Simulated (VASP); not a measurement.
# Cs (I4/mmm) in VASP: notebook

Cs is run at these levels: LDA, PBEsol, PBE, revPBE, RPBE; tasks: single point.

Program: VASP 6.6.1. These are calculated values, not measurements. Logs are shortened: lines on timing, memory, paths and dates and some standing lists are left out, and cuts for length are marked.

### Step 1. The cell of the first run

It takes space group I4/mmm (No. 139, tetragonal). Conventional cell: a = 5.092 Å, b = 5.092 Å, c = 7.439 Å, α = 90.00°, β = 90.00°, γ = 90.00°.

### Step 2. Single point, LDA

Input file INCAR:

```
PREC = Accurate ; ENCUT = 520
EDIFF = 1E-7 ; ISMEAR = -1
SIGMA = 0.05 ; LREAL = F
LASPH = T ; NELM = 60
ALGO = Normal ; ISIF = 2
LWAVE = F ; LCHARG = F
GGA = CA ; NBANDS = 10
```

Input file KPOINTS:

```
regular mesh
0
Gamma
  7 7 7
```

Input file POSCAR:

```
Cs
1.0
   -2.5457512045      2.5457512045      3.7196440191
    2.5457512045     -2.5457512045      3.7196440191
    2.5457512045      2.5457512045     -3.7196440191
Cs
1
Direct
    0.0000000000      0.0000000000      0.0000000000
```

Potentials or basis: VASP PAW LDA potentials, release 64 (Cs_sv).

On the command line:

```sh
$ cat potpaw_LDA.64/Cs_sv/POTCAR > POTCAR
$ mpirun -np 1 vasp_std > vasp.out
```

OUTCAR:

```text
PREC = Accurate
   ENCUT = 520
   EDIFF = 1E-7
   ISMEAR = -1
   LREAL = F
   LASPH = T
   NELM = 60
   ISIF = 2
   GGA = CA

 ion  position               nearest neighbor table
   1  0.000  0.000  0.000-

  LATTYP: Found a body centered tetragonal cell.
 ALAT       =     5.0915024090
 C/A-ratio  =     1.4611184363

  Lattice vectors:

 A1 = (  -2.5457512045,   2.5457512045,   3.7196440191)
 A2 = (   2.5457512045,  -2.5457512045,   3.7196440191)
 A3 = (   2.5457512045,   2.5457512045,  -3.7196440191)

Analysis of symmetry for initial positions (statically):
=====================================================================
 Subroutine PRICEL returns:
 Original cell was already a primitive cell.

 Routine SETGRP: Setting up the symmetry group for a
 body centered tetragonal supercell.

 Subroutine GETGRP returns: Found 16 space group operations
 (whereof 16 operations were pure point group operations)
 out of a pool of 16 trial point group operations.

The static configuration has the point symmetry D_4h.

Analysis of symmetry for dynamics (positions and initial velocities):
=====================================================================
 Subroutine PRICEL returns:
 Original cell was already a primitive cell.

 Routine SETGRP: Setting up the symmetry group for a
 body centered tetragonal supercell.

 Subroutine GETGRP returns: Found 16 space group operations
 (whereof 16 operations were pure point group operations)
 out of a pool of 16 trial point group operations.

The dynamic configuration has the point symmetry D_4h.

 Subroutine INISYM returns: Found 16 space group operations
 (whereof 16 operations are pure point group operations),
 and found     1 'primitive' translations

----------------------------------------------------------------------------------------

                                     Primitive cell

  volume of cell :      96.4258

  direct lattice vectors                    reciprocal lattice vectors
    -2.545751205  2.545751205  3.719644019     0.000000000  0.196405681  0.134421465
     2.545751205 -2.545751205  3.719644019     0.196405681  0.000000000  0.134421465
     2.545751205  2.545751205 -3.719644019     0.196405681  0.196405681  0.000000000

  length of vectors
     5.176625350  5.176625350  5.176625350     0.238000677  0.238000677  0.277759578

  position of ions in fractional coordinates (direct lattice)
     0.000000000  0.000000000  0.000000000

  ion indices of the primitive-cell ions
   primitive index   ion index
                 1           1

----------------------------------------------------------------------------------------

 KPOINTS: regular mesh

Automatic generation of k-mesh.
 Grid dimensions read from file:
 generate k-points for:    7    7    7

 Generating k-lattice:

  Cartesian coordinates                     Fractional coordinates (reciprocal lattice)
     0.000000000  0.028057954  0.019203066     0.142857143 -0.000000000  0.000000000
     0.028057954  0.000000000  0.019203066    -0.000000000  0.142857143  0.000000000
     0.028057954  0.028057954  0.000000000     0.000000000  0.000000000  0.142857143

  Length of vectors
     0.034000097  0.034000097  0.039679940

  Shift w.r.t. Gamma in fractional coordinates (k-lattice)
     0.000000000  0.000000000  0.000000000

 Subroutine IBZKPT returns following result:
 ===========================================

 Found     40 irreducible k-points:

 Following reciprocal coordinates:
            Coordinates               Weight
  0.000000  0.000000  0.000000      1.000000
  0.142857 -0.000000  0.000000      8.000000
  0.285714  0.000000  0.000000      8.000000
  0.428571  0.000000 -0.000000      8.000000
  0.142857  0.142857  0.000000      8.000000
  0.285714  0.142857  0.000000     16.000000
[... 16 lines left out ...]
 -0.142857  0.285714  0.142857      8.000000
 -0.428571  0.428571  0.142857      8.000000
 [... further k-points ...]
   k-points           NKPTS =     40   k-points in BZ     NKDIM =     40   number of bands    NBANDS=     10
   number of dos      NEDOS =    301   number of ions     NIONS =      1
   total plane-waves  NPLWV =  64000
   dimension x,y,z NGX =    40 NGY =   40 NGZ =   40
   dimension x,y,z NGXF=    80 NGYF=   80 NGZF=   80
   ions per type =               1
   NGX,Y,Z   is equivalent  to a cutoff of  12.85, 12.85, 12.85 a.u.
   NGXF,Y,Z  is equivalent  to a cutoff of  25.69, 25.69, 25.69 a.u.
 SYSTEM =  unknown system
   PREC   = accura    normal or accurate (medium, high low for compatibility)
   ISTART =      0    job   : 0-new  1-cont  2-samecut
   ICHARG =      2    charge: 1-file 2-atom 10-const
   ISPIN  =      1    spin polarized calculation?
   LNONCOLLINEAR =      F non collinear calculations
   LSORBIT =      F    spin-orbit coupling
   LASPH  =      T    aspherical Exc in radial PAW
   ENCUT  =  520.0 eV  38.22 Ry    6.18 a.u.   9.63  9.63  9.63*2*pi/ulx,y,z
   NELM   =     60;   NELMIN=  2; NELMDL= -5     # of ELM steps
   EDIFF  = 0.1E-06   stopping-criterion for ELM
   LREAL  =      F    real-space projection
   EDIFFG = 0.1E-05   stopping-criterion for IOM
   NSW    =      0    number of steps for IOM
   IBRION =     -1    ionic relax: 0-MD 1-quasi-New 2-CG
   NFREE  =      0    steps in history (QN), initial steepest desc. (CG)
   ISIF   =      2    stress and relaxation
   ISYM   =      2    0-nonsym 1-usesym 2-fastsym
   POTIM  = 0.5000    time-step for ionic-motion
   TEBEG  =    0.0;   TEEND  =   0.0 temperature during run
   PSTRESS=    0.0 pullay stress
   NELECT =       9.0000    total number of electrons
   NUPDOWN=      -1.0000    fix difference up-down
   EMIN   =  10.00;   EMAX   =-10.00  energy-range for DOS
   EFERMI =   0.00;   METHOD = LEGACY
   ISMEAR =    -1;   SIGMA  =   0.05  broadening in eV -4-tet -1-fermi 0-gaus
   EFERMI_NEDOS =   21; number of points for ismear=-14 and -15
   IALGO  =     38    algorithm
   IMIX   =      4    mixing-type and parameters
     AMIX     =   0.40;   BMIX     =  1.00
     AMIX_MAG =   1.60;   BMIX_MAG =  1.00
  volume/ion in A,a.u.               =      96.43       650.71
  Fermi-wavevector in a.u.,A,eV,Ry     =   0.742605  1.403320  7.503100  0.551462
  Thomas-Fermi vector in A             =   1.837523
   LORBIT       =      0    0 simple, 1 ext, 2 COOP (PROOUT), +10 PAW based schemes
   GGA     = CA    functional components
   LHFCALC =     F    Hartree Fock is set to
   AEXX    =    0.0000 exact exchange contribution
   IVDW    =     0    specifies the selected vdW correction
   LEPSILON=     F    determine dielectric tensor
   LRPA    =     F    only Hartree local field effects (RPA)
 non-spin polarized calculation
  energy-cutoff  :      520.00
  volume of cell :       96.43
 maximum number of plane-waves:      2653
   NGX = 19   NGY = 19   NGZ = 19

 number of electron       9.0000000 magnetization

 Free energy of the ion-electron system (eV)
  ---------------------------------------------------
  ext. energy  EPLUGINS =         0.00000000
  ---------------------------------------------------
  free energy    TOTEN  =        -1.00504955 eV

  energy without entropy =       -0.99767039  energy(sigma->0) =       -1.00135997

 E-fermi :   0.7704     XC(G=0):  -6.0153

 val. band max:        0.7681354654   @ k =  -0.4286  -0.4286   0.4286
 cond. band min:       0.8351171179   @ k =  -0.4286   0.4286   0.0000
 fundamental gap:      0.0669816525
 Fermi energy:         0.7703578430

 k-point     1 :       0.0000    0.0000    0.0000
  band No.  band energies     occupation
      1     -22.9696      2.00000
      2      -9.6702      2.00000
      3      -9.6670      2.00000
      4      -9.6670      2.00000
      5      -1.1084      2.00000
      6       3.1591      0.00000
      7       3.2888      0.00000
      8       3.2888      0.00000
      9       4.3756      0.00000
     10       4.6292      0.00000

 k-point     2 :       0.1429   -0.0000    0.0000
  band No.  band energies     occupation
      1     -22.9669      2.00000
      2      -9.7179      2.00000
      3      -9.6766      2.00000
      4      -9.6723      2.00000
      5      -0.8538      2.00000
      6       2.8608      0.00000
      7       3.2972      0.00000
      8       3.3991      0.00000
      9       4.2363      0.00000
     10       4.4293      0.00000

 k-point     3 :       0.2857    0.0000    0.0000
  band No.  band energies     occupation
      1     -22.9608      2.00000
      2      -9.8258      2.00000
      3      -9.6931      2.00000
      4      -9.6840      2.00000
      5      -0.1960      2.00000
      6       2.2723      0.00000
      7       3.2236      0.00000
      8       3.3900      0.00000
      9       4.5128      0.00000
     10       4.5609      0.00000

 k-point     4 :       0.4286    0.0000   -0.0000
  band No.  band energies     occupation
      1     -22.9559      2.00000
      2      -9.9086      2.00000
      3      -9.7062      2.00000
      4      -9.6933      2.00000
      5       0.4998      1.99111
      6       1.8639      0.00000
      7       3.0315      0.00000
      8       3.2044      0.00000
      9       5.2449      0.00000
     10       5.3009      0.00000
[... 222 lines left out ...]
 k-point    22 :      -0.2857    0.2857    0.1429
  band No.  band energies     occupation
      1     -22.9563      2.00000
      2      -9.8462      2.00000
      3      -9.7464      2.00000
      4      -9.7083      2.00000
      5       0.3757      1.99925
      6       2.0682      0.00000
      7       2.5533      0.00000
      8       3.7820      0.00000
      9       4.1332      0.00000
     10       5.4445      0.00000

 k-point    23 :      -0.1429    0.2857    0.1429
  band No.  band energies     occupation
      1     -22.9573      2.00000
      2      -9.8588      2.00000
      3      -9.7338      2.00000
      4      -9.6872      2.00000
      5       0.2828      1.99988
      6       2.0760      0.00000
      7       2.7619      0.00000
      8       3.4856      0.00000
      9       4.3412      0.00000
     10       5.3930      0.00000

 k-point    24 :      -0.4286    0.4286    0.1429
  band No.  band energies     occupation
      1     -22.9510      2.00000
      2      -9.8741      2.00000
      3      -9.7793      2.00000
      4      -9.7595      2.00000
      5       1.1323      0.00144
      6       1.7954      0.00000
      7       2.2979      0.00000
      8       3.8574      0.00000
      9       4.9768      0.00000
     10       5.4785      0.00000

 [... further k-points ...]

------------------------ aborting loop because EDIFF is reached ----------------------------------------

  FORCE on cell =-STRESS in cart. coord.  units (eV):
  Direction    XX          YY          ZZ          XY          YZ          ZX
  --------------------------------------------------------------------------------------
  -------------------------------------------------------------------------------------
  Total       -0.0019874     -0.0019874     -0.0261667      0.0000000     -0.0000000      0.0000000
  in kB       -0.0330219     -0.0330219     -0.4347769      0.0000000     -0.0000000      0.0000000
  external PRESSURE =      -0.1669402 kB  Pullay stress =       0.0000000 kB

 VOLUME and BASIS-vectors are now :
 -----------------------------------------------------------------------------
  energy-cutoff  :      520.00
  volume of cell :       96.43
      direct lattice vectors                 reciprocal lattice vectors
    -2.545751205  2.545751205  3.719644019     0.000000000  0.196405681  0.134421465
     2.545751205 -2.545751205  3.719644019     0.196405681  0.000000000  0.134421465
     2.545751205  2.545751205 -3.719644019     0.196405681  0.196405681  0.000000000

 POSITION                                       TOTAL-FORCE (eV/Angst)
 -----------------------------------------------------------------------------------
      0.00000      0.00000      0.00000         0.000000     -0.000000      0.000000
 -----------------------------------------------------------------------------------
    total drift:                                0.000000      0.000000     -0.000000

  FREE ENERGIE OF THE ION-ELECTRON SYSTEM (eV)
  ---------------------------------------------------
  free  energy   TOTEN  =        -1.0050495474 eV

  energy  without entropy=       -0.9976703863  energy(sigma->0) =       -1.00135997
```

Wall time 20 s (1 thread of Intel Xeon Platinum 8259CL at 2.50GHz (Skylake/Cascade Lake), shared host); peak memory 0.2 GiB.

Results:

| Item | Value |
| --- | --- |
| Free energy | -1.0050 eV |
| Pressure | 0.0 GPa |
| Band gap on the k mesh | zero (an odd number of electrons rules out a gap without spin polarisation) |

Levels at points of the mesh, in eV from the Fermi level:
| k point | band 2 | band 3 | band 4 | band 5 | band 6 | band 7 | band 8 | band 9 |
| --- | --- | --- | --- | --- | --- | --- | --- | --- |
| (0.00, 0.00, 0.00) | -10.44 | -10.44 | -10.44 | -1.88 | 2.39 | 2.52 | 2.52 | 3.61 |

Caveat: spin-orbit coupling is left out, which moves the levels of the heavy elements.

[end of part 1 of 2]

The gap in the log of VASP goes by the Fermi energy; the results here count the filled bands.